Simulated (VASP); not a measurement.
# SiGe3 (P-4m2) in VASP: single point with r2SCAN

Aim: the single point of SiGe3 with r2SCAN.

Everything below comes from runs of VASP 6.6.1. Logs are shortened: lines on timing, memory, paths and dates and some standing lists are left out, and cuts for length are marked.

## (1) The cell of the first run

Symmetry: P-4m2, No. 115, tetragonal system. Conventional cell: a = 4.157 Å, b = 4.157 Å, c = 5.399 Å, α = 90.00°, β = 90.00°, γ = 90.00°. Si (site symmetry -4m2) has 4 Ge at 2.46 Å within 3.2 Å. Within 3.2 Å of Ge (site symmetry 2mm) lie 2 Si at 2.46 Å and 2 Ge at 2.50 Å. Within 3.3 Å of Ge (site symmetry -4m2) lie 4 Ge at 2.50 Å.

## (2) Single point, r2SCAN (epitaxial xy strain +4.7%)

File POSCAR:

```
SiGe3
1.0
    4.1568903570      0.0000000000      0.0000000000
    0.0000000000      4.1568903570      0.0000000000
    0.0000000000      0.0000000000      5.3986896190
Si Ge
1 3
Direct
    0.0000000000      0.0000000000      0.0000000000
    0.0000000000      0.5000000000      0.2439064404
    0.5000000000      0.5000000000      0.5000000000
    0.5000000000      0.0000000000      0.7560935596
```

File INCAR.step1:

```
PREC = Accurate
ENCUT = 520
ISMEAR = -1
SIGMA = 0.02
LREAL = False
LASPH = True
NELM = 80
NBANDS = 31
GGA = PE
ALGO = Normal
EDIFF = 1E-4
LWAVE = True
LCHARG = False
```

File INCAR.step2:

```
PREC = Accurate
ENCUT = 520
EDIFF = 1E-6
ISMEAR = -1
SIGMA = 0.02
LREAL = False
LASPH = True
NELM = 80
ALGO = Normal
ISIF = 2
LWAVE = False
LCHARG = False
METAGGA = R2SCAN
LMIXTAU = True
NBANDS = 31
ISTART = 1
```

File KPOINTS:

```
Automatic mesh
0
Gamma
  6 6 6
```

Potentials or basis: VASP PAW PBE potentials, release 64 (Si, Ge_d).

Run with:

```
$ cat potpaw_PBE.64/Si/POTCAR potpaw_PBE.64/Ge_d/POTCAR > POTCAR
$ cp INCAR.step1 INCAR
$ mpirun -np 1 vasp_std > vasp.out
$ cp INCAR.step2 INCAR
$ mpirun -np 1 vasp_std > vasp.out
```

OUTCAR:

```text
PREC = Accurate
   ENCUT = 520
   EDIFF = 1E-6
   ISMEAR = -1
   LREAL = False
   LASPH = True
   NELM = 80
   ISIF = 2
   METAGGA = R2SCAN
   ISTART = 1

 ion  position               nearest neighbor table
   1  0.000  0.000  0.000-   4 2.46   4 2.46   2 2.46   2 2.46
   2  0.000  0.500  0.244-   1 2.46   1 2.46   3 2.50   3 2.50
   3  0.500  0.500  0.500-   2 2.50   2 2.50   4 2.50   4 2.50
   4  0.500  0.000  0.756-   1 2.46   1 2.46   3 2.50   3 2.50

  LATTYP: Found a simple tetragonal cell.
 ALAT       =     4.1568903570
 C/A-ratio  =     1.2987327438

  Lattice vectors:

 A1 = (   4.1568903570,   0.0000000000,   0.0000000000)
 A2 = (   0.0000000000,   4.1568903570,   0.0000000000)
 A3 = (   0.0000000000,   0.0000000000,   5.3986896190)

Analysis of symmetry for initial positions (statically):
=====================================================================
 Subroutine PRICEL returns:
 Original cell was already a primitive cell.

 Routine SETGRP: Setting up the symmetry group for a
 simple tetragonal supercell.

 Subroutine GETGRP returns: Found  8 space group operations
 (whereof  8 operations were pure point group operations)
 out of a pool of 16 trial point group operations.

The static configuration has the point symmetry D_2d.

Analysis of symmetry for dynamics (positions and initial velocities):
=====================================================================
 Subroutine PRICEL returns:
 Original cell was already a primitive cell.

 Routine SETGRP: Setting up the symmetry group for a
 simple tetragonal supercell.

 Subroutine GETGRP returns: Found  8 space group operations
 (whereof  8 operations were pure point group operations)
 out of a pool of 16 trial point group operations.

The dynamic configuration has the point symmetry D_2d.

 Subroutine INISYM returns: Found  8 space group operations
 (whereof  8 operations are pure point group operations),
 and found     1 'primitive' translations

----------------------------------------------------------------------------------------

                                     Primitive cell

  volume of cell :      93.2879

  direct lattice vectors                    reciprocal lattice vectors
     4.156890357  0.000000000  0.000000000     0.240564440  0.000000000  0.000000000
     0.000000000  4.156890357  0.000000000     0.000000000  0.240564440  0.000000000
[... 88 lines left out ...]
   NELM   =     80;   NELMIN=  2; NELMDL=  0     # of ELM steps
   EDIFF  = 0.1E-05   stopping-criterion for ELM
   LREAL  =      F    real-space projection
   EDIFFG = 0.1E-04   stopping-criterion for IOM
   NSW    =      0    number of steps for IOM
   IBRION =     -1    ionic relax: 0-MD 1-quasi-New 2-CG
   NFREE  =      0    steps in history (QN), initial steepest desc. (CG)
   ISIF   =      2    stress and relaxation
   ISYM   =      2    0-nonsym 1-usesym 2-fastsym
   POTIM  = 0.5000    time-step for ionic-motion
   TEBEG  =    0.0;   TEEND  =   0.0 temperature during run
   PSTRESS=    0.0 pullay stress
   NELECT =      46.0000    total number of electrons
   NUPDOWN=      -1.0000    fix difference up-down
   EMIN   =  10.00;   EMAX   =-10.00  energy-range for DOS
   EFERMI =   0.00;   METHOD = LEGACY
   ISMEAR =    -1;   SIGMA  =   0.02  broadening in eV -4-tet -1-fermi 0-gaus
   EFERMI_NEDOS =   21; number of points for ismear=-14 and -15
   IALGO  =     38    algorithm
   IMIX   =      4    mixing-type and parameters
     AMIX     =   0.40;   BMIX     =  1.00
     AMIX_MAG =   1.60;   BMIX_MAG =  1.00
  volume/ion in A,a.u.               =      23.32       157.38
  Fermi-wavevector in a.u.,A,eV,Ry     =   1.293359  2.444093 22.759504  1.672776
  Thomas-Fermi vector in A             =   2.425009
   LORBIT       =      0    0 simple, 1 ext, 2 COOP (PROOUT), +10 PAW based schemes
   METAGGA = R2SCAN    functional components
   LHFCALC =     F    Hartree Fock is set to
   AEXX    =    0.0000 exact exchange contribution
   IVDW    =     0    specifies the selected vdW correction
   LEPSILON=     F    determine dielectric tensor
   LRPA    =     F    only Hartree local field effects (RPA)
 non-spin polarized calculation
  energy-cutoff  :      520.00
  volume of cell :       93.29
 maximum number of plane-waves:      2532
 NGX is ok and might be reduce to    32
   NGX = 15   NGY = 15   NGZ = 21

 number of electron      46.0000052 magnetization

 Free energy of the ion-electron system (eV)
  ---------------------------------------------------
  ext. energy  EPLUGINS =         0.00000000
  ---------------------------------------------------
  free energy    TOTEN  =       -50.16418437 eV

  energy without entropy =      -50.16376349  energy(sigma->0) =      -50.16397393

 E-fermi :   4.7172     XC(G=0): -10.3212

 val. band max:        4.2607252864   @ k =   0.0000   0.0000   0.0000
 cond. band min:       4.7189721210   @ k =   0.0000   0.0000   0.0000
 fundamental gap:      0.4582468346
 Fermi energy:         4.7171784863

 k-point     1 :       0.0000    0.0000    0.0000
  band No.  band energies     occupation
      1     -20.8362      2.00000
      2     -20.8362      2.00000
      3     -20.8045      2.00000
      4     -20.7788      2.00000
      5     -20.7579      2.00000
      6     -20.6935      2.00000
[... 805 lines left out ...]
     30      12.4546      0.00000
     31      12.6756      0.00000

 [... further k-points ...]

------------------------ aborting loop because EDIFF is reached ----------------------------------------

  FORCE on cell =-STRESS in cart. coord.  units (eV):
  Direction    XX          YY          ZZ          XY          YZ          ZX
  --------------------------------------------------------------------------------------
  -------------------------------------------------------------------------------------
  Total       -3.4435163     -3.4435163      0.0321657      0.0000000      0.0000000      0.0000000
  in kB      -59.1408047    -59.1408047      0.5524308      0.0000000      0.0000000      0.0000000
  external PRESSURE =     -39.2430595 kB  Pullay stress =       0.0000000 kB

 VOLUME and BASIS-vectors are now :
 -----------------------------------------------------------------------------
  energy-cutoff  :      520.00
  volume of cell :       93.29
      direct lattice vectors                 reciprocal lattice vectors
     4.156890357  0.000000000  0.000000000     0.240564440  0.000000000  0.000000000
     0.000000000  4.156890357  0.000000000     0.000000000  0.240564440  0.000000000
     0.000000000  0.000000000  5.398689619     0.000000000  0.000000000  0.185230134

 POSITION                                       TOTAL-FORCE (eV/Angst)
 -----------------------------------------------------------------------------------
      0.00000      0.00000      0.00000         0.000000     -0.000000     -0.000000
      0.00000      2.07845      1.31678         0.000000     -0.000000     -0.005209
      2.07845      2.07845      2.69934         0.000000     -0.000000     -0.000000
      2.07845      0.00000      4.08191         0.000000      0.000000      0.005209
 -----------------------------------------------------------------------------------
    total drift:                                0.000000      0.000000     -0.000000

  FREE ENERGIE OF THE ION-ELECTRON SYSTEM (eV)
  ---------------------------------------------------
  free  energy   TOTEN  =       -50.1641843722 eV

  energy  without entropy=      -50.1637634875  energy(sigma->0) =      -50.16397393
```

OSZICAR.step1:

```text
N       E                     dE             d eps       ncg     rms          rms(c)
DAV:   1     0.403634199129E+03    0.40363E+03   -0.22854E+04  2895   0.363E+03
DAV:   2     0.518304273158E+02   -0.35180E+03   -0.33640E+03  2480   0.808E+02
DAV:   3    -0.153238163029E+02   -0.67154E+02   -0.66223E+02  2914   0.192E+02
DAV:   4    -0.188859377845E+02   -0.35621E+01   -0.35567E+01  2900   0.506E+01
DAV:   5    -0.189664146769E+02   -0.80477E-01   -0.80472E-01  2884   0.872E+00    0.469E+00
DAV:   6    -0.188516954460E+02    0.11472E+00   -0.67985E-02  3144   0.243E+00    0.279E+00
DAV:   7    -0.187922257617E+02    0.59470E-01   -0.11065E-01  2718   0.291E+00    0.201E-01
DAV:   8    -0.187948469264E+02   -0.26212E-02   -0.14104E-02  3217   0.263E+00    0.116E-01
DAV:   9    -0.187956119011E+02   -0.76497E-03   -0.12489E-03  3376   0.115E+00    0.597E-02
DAV:  10    -0.187958751301E+02   -0.26323E-03   -0.32608E-04  2306   0.258E-01    0.208E-02
DAV:  11    -0.187959062585E+02   -0.31128E-04   -0.11569E-04  1932   0.427E-01
   1 F= -.18795906E+02 E0= -.18795758E+02  d E =-.296848E-03
```

Run time: 4 min. Hardware: 1 thread of AMD EPYC 7R13 (Zen 3), shared host; peak memory 0.22 GiB.

Results:

| Property | Result |
| --- | --- |
| Free energy | -50.1642 eV |
| Pressure | -3.9 GPa |
| Largest force | 0.005 eV/Å |

Forces on the atoms (eV/Å):
```
Si   0.000  0.000  0.000
Ge   0.000  0.000 -0.005
Ge   0.000  0.000  0.000
Ge   0.000  0.000  0.005
```

Stress tensor (GPa, compression positive):
```
-5.91  0.00  0.00
 0.00 -5.91  0.00
 0.00  0.00  0.06
```

Caveat: the cell differs from its parent crystal (epitaxial xy strain +4.7%); the cell stands under tension; the PAW data sets were made with another functional, which shifts forces and pressure a little.
